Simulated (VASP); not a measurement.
# AlNi (C2/m) in VASP: single point with LDA

Aim: the single point of AlNi with LDA.

Everything below comes from runs of VASP 6.6.1. Logs are shortened: lines on timing, memory, paths and dates and some standing lists are left out, and cuts for length are marked.

## (1) The cell of the first run

The typed cell holds 2 atoms: a = 3.962 Å, b = 3.962 Å, c = 2.819 Å, α = 45.30°, β = 134.70°, γ = 120.00°.

## (2) Single point, LDA

INCAR reads:

```
PREC = Accurate ; ENCUT = 600
EDIFF = 1E-6 ; ISMEAR = 0
SIGMA = 0.1 ; LREAL = False
LASPH = True ; NELM = 120
ALGO = Normal ; ISIF = 2
LWAVE = False ; LCHARG = False
NBANDS = 14 ; GGA_COMPAT = False
```

KPOINTS reads:

```
Automatic mesh
0
Gamma
  9 9 20
```

POSCAR reads:

```
AlNi
1.0
    3.9621883179      0.0000004638     -0.0025231480
   -1.9810937572      3.4313559698      0.0025231479
   -1.9821493832      1.1443944800      1.6461134434
Al Ni
1 1
Direct
    0.5000000000      0.5000000000      0.5000000000
    0.0000000000      0.0000000000      0.0000000000
```

Potentials or basis: VASP PAW LDA potentials, release 64 (Al, Ni).

On the command line:

```sh
$ cat potpaw_LDA.64/Al/POTCAR potpaw_LDA.64/Ni/POTCAR > POTCAR
$ mpirun -np 1 vasp_std > vasp.out
```

OUTCAR:

```text
PREC = Accurate
   ENCUT = 600
   EDIFF = 1E-6
   ISMEAR = 0
   LREAL = False
   LASPH = True
   NELM = 120
   ISIF = 2

 ion  position               nearest neighbor table
   1  0.500  0.500  0.500-   2 2.43   2 2.43   2 2.43   2 2.43   2 2.43   2 2.43   2 2.47
   2  0.000  0.000  0.000-   1 2.43   1 2.43   1 2.43   1 2.43   1 2.43   1 2.43   1 2.47

  LATTYP: Found a base centered monoclinic cell.
 ALAT       =     4.0034222217
 B/A-ratio  =     0.9897005367
 C/A-ratio  =     0.7042132791
 COS(beta)  =    -0.0160263638

  Lattice vectors:

 A1 = (   0.0010556260,   2.2869614898,  -1.6435902955)
 A2 = (  -1.9800389347,  -1.1443949438,  -1.6435902954)
 A3 = (  -1.9821493832,   1.1443944800,   1.6461134434)

Analysis of symmetry for initial positions (statically):
=====================================================================
 Subroutine PRICEL returns:
 Original cell was already a primitive cell.

 Routine SETGRP: Setting up the symmetry group for a
 base centered monoclinic supercell.

 Subroutine GETGRP returns: Found  4 space group operations
 (whereof  4 operations were pure point group operations)
 out of a pool of  4 trial point group operations.

The static configuration has the point symmetry C_2h.

Analysis of symmetry for dynamics (positions and initial velocities):
=====================================================================
 Subroutine PRICEL returns:
 Original cell was already a primitive cell.

 Routine SETGRP: Setting up the symmetry group for a
 base centered monoclinic supercell.

 Subroutine GETGRP returns: Found  4 space group operations
 (whereof  4 operations were pure point group operations)
 out of a pool of  4 trial point group operations.

The dynamic configuration has the point symmetry C_2h.

 Subroutine INISYM returns: Found  4 space group operations
 (whereof  4 operations are pure point group operations),
 and found     1 'primitive' translations

----------------------------------------------------------------------------------------

                                     Primitive cell

  volume of cell :      22.3571

  direct lattice vectors                    reciprocal lattice vectors
     3.962188318  0.000000464 -0.002523148     0.252514918  0.145640384  0.202812412
    -1.981093757  3.431355970  0.002523148    -0.000129186  0.291504526 -0.202812412
    -1.982149383  1.144394480  1.646113443     0.000387251 -0.000223579  0.608113284

  length of vectors
     3.962189121  3.962189121  2.819263090     0.355116572  0.355116572  0.608113448
[... 86 lines left out ...]
   NFREE  =      0    steps in history (QN), initial steepest desc. (CG)
   ISIF   =      2    stress and relaxation
   ISYM   =      2    0-nonsym 1-usesym 2-fastsym
   POTIM  = 0.5000    time-step for ionic-motion
   TEBEG  =    0.0;   TEEND  =   0.0 temperature during run
   PSTRESS=    0.0 pullay stress
   NELECT =      13.0000    total number of electrons
   NUPDOWN=      -1.0000    fix difference up-down
   EMIN   =  10.00;   EMAX   =-10.00  energy-range for DOS
   EFERMI =   0.00;   METHOD = LEGACY
   ISMEAR =     0;   SIGMA  =   0.10  broadening in eV -4-tet -1-fermi 0-gaus
   EFERMI_NEDOS =   21; number of points for ismear=-14 and -15
   IALGO  =     38    algorithm
   IMIX   =      4    mixing-type and parameters
     AMIX     =   0.40;   BMIX     =  1.00
     AMIX_MAG =   1.60;   BMIX_MAG =  1.00
  volume/ion in A,a.u.               =      11.18        75.44
  Fermi-wavevector in a.u.,A,eV,Ry     =   1.366419  2.582157 25.403440  1.867100
  Thomas-Fermi vector in A             =   2.492561
   LORBIT       =      0    0 simple, 1 ext, 2 COOP (PROOUT), +10 PAW based schemes
   GGA     = CA    functional components
   LHFCALC =     F    Hartree Fock is set to
   AEXX    =    0.0000 exact exchange contribution
   IVDW    =     0    specifies the selected vdW correction
   LEPSILON=     F    determine dielectric tensor
   LRPA    =     F    only Hartree local field effects (RPA)
 non-spin polarized calculation
 Gauss-broadening in eV      SIGMA  =   0.10
  energy-cutoff  :      600.00
  volume of cell :       22.36
 maximum number of plane-waves:       756
   NGX = 15   NGY = 15   NGZ = 11

 number of electron      13.0000002 magnetization

 Free energy of the ion-electron system (eV)
  ---------------------------------------------------
  ext. energy  EPLUGINS =         0.00000000
  ---------------------------------------------------
  free energy    TOTEN  =       -12.19049746 eV

  energy without entropy =      -12.18634506  energy(sigma->0) =      -12.18842126

 E-fermi :  10.6369     XC(G=0): -12.6314

 val. band max:       10.6355549843   @ k =  -0.3333   0.1111   0.0000
 cond. band min:      10.6392149448   @ k =  -0.4444   0.2222   0.1000
 fundamental gap:      0.0036599605
 Fermi energy:        10.6368719506

 k-point     1 :       0.0000    0.0000    0.0000
  band No.  band energies     occupation
      1      -0.9151      2.00000
      2       7.0792      2.00000
      3       7.0813      2.00000
      4       8.9369      2.00000
      5       8.9389      2.00000
      6       8.9830      2.00000
      7      16.3750      0.00000
      8      16.4086      0.00000
      9      16.5036      0.00000
     10      19.1051      0.00000
     11      19.1123      0.00000
     12      25.4710      0.00000
     13      32.2295      0.00000
     14      32.2554      0.00000
[... 377 lines left out ...]
      1       4.8788      2.00000
      2       6.5467      2.00000
      3       7.5391      2.00000
      4       7.9287      2.00000
      5       8.3609      2.00000
      6       8.3814      2.00000
      7       9.6662      2.00000
      8      12.5277      0.00000
      9      13.8556      0.00000
     10      23.3155      0.00000
     11      25.5453      0.00000
     12      25.7072      0.00000
     13      26.3260      0.00000
     14      26.6812      0.00000

 [... further k-points ...]
[... 5 lines left out ...]
  --------------------------------------------------------------------------------------
  -------------------------------------------------------------------------------------
  Total        0.7044182      0.7007911      0.0535801     -0.0031411      0.0023862     -0.0041331
  in kB       50.4806243     50.2206982      3.8397043     -0.2251026      0.1710049     -0.2961909
  external PRESSURE =      34.8470090 kB  Pullay stress =       0.0000000 kB

 VOLUME and BASIS-vectors are now :
 -----------------------------------------------------------------------------
  energy-cutoff  :      600.00
  volume of cell :       22.36
      direct lattice vectors                 reciprocal lattice vectors
     3.962188318  0.000000464 -0.002523148     0.252514918  0.145640384  0.202812412
    -1.981093757  3.431355970  0.002523148    -0.000129186  0.291504526 -0.202812412
    -1.982149383  1.144394480  1.646113443     0.000387251 -0.000223579  0.608113284

 POSITION                                       TOTAL-FORCE (eV/Angst)
 -----------------------------------------------------------------------------------
     -0.00053      2.28788      0.82306         0.000000     -0.000000     -0.000000
      0.00000      0.00000      0.00000        -0.000000      0.000000      0.000000
 -----------------------------------------------------------------------------------
    total drift:                                0.000000      0.000000     -0.000000

  FREE ENERGIE OF THE ION-ELECTRON SYSTEM (eV)
  ---------------------------------------------------
  free  energy   TOTEN  =       -12.1904974631 eV

  energy  without entropy=      -12.1863450569  energy(sigma->0) =      -12.18842126
```

Run time: 3.4 min. Hardware: 1 thread of Intel Xeon 8481C, shared host; peak memory 0.3 GiB.

What came out:

```yaml
Free_energy: -12.1905 eV
Pressure: 3.5 GPa
Band_gap_on_the_k_mesh: zero (an odd number of electrons rules out a gap without spin polarisation)
```

Stress tensor (GPa, compression positive):
```
 5.05 -0.02 -0.03
-0.02  5.02  0.02
-0.03  0.02  0.38
```

Levels at points of the mesh, in eV from the Fermi level:
```
           k point  band 4  band 5  band 6  band 7  band 8  band 9  band 10  band 11
(0.00, 0.00, 0.00)   -1.70   -1.70   -1.65    5.74    5.77    5.87     8.47     8.48
(0.00, 0.00, 0.50)   -1.07   -1.07    1.83    2.08    2.09    4.26     4.68     4.88
```

Caveat: the cell stands under pressure.
